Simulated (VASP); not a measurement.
Runs of VASP 6.6.1 on Yb. The structure is that of space group C2/m (No. 12), or close to it. The cells are those of the table. 

| cell | further INCAR settings | gap on the mesh (eV) | pressure (GPa) |
| --- | --- | --- | --- |
| a = 3.547, b = 3.342, c = 3.696 Å, angles 60.3, 62.3, 64.8°, 1 atom | ALGO = Fast; EDIFF = 1e-06; NBANDS = 18 | none | 1.9 |
| a = 3.860, b = 3.443, c = 3.705 Å, angles 65.2, 68.4, 60.7°, 1 atom | ALGO = Fast; EDIFF = 1e-06; NBANDS = 18 | none | 0.2 |
| a = 3.551, b = 3.240, c = 3.700 Å, angles 61.1, 64.1, 65.8°, 1 atom | ALGO = Fast; EDIFF = 1e-07; NBANDS = 18 | none | 2.2 |
| a = 3.797, b = 3.695, c = 3.694 Å, angles 61.8, 62.7, 59.1°, 1 atom | ALGO = Fast; EDIFF = 1e-07; NBANDS = 18 | none | (a) |

Alike in all rows: task single point; level PBE; potentials or basis VASP PAW PBE potentials, release 64 (Yb); no spin polarisation; k mesh 14 × 14 × 14; cutoff (eV) 520; smearing gaussian 0.15 eV.

**Question.** Estimate the missing entries.

**Answer.** (a) -0.3.

Caveats: spin-orbit coupling is left out, which moves the levels of the heavy elements.

A k mesh can miss the band edges, and the runs leave out spin-orbit coupling on Yb.

A gap of «none» marks levels without a gap at the run's occupations.

Timing: 4 timed runs behind this (PBE single point) took 45 to 66 min of wall time each, on one MPI rank of Intel Xeon 8259CL. Launch command: `mpirun -np 1 vasp_std > vasp.out`. The hosts were shared, so the times are rough.
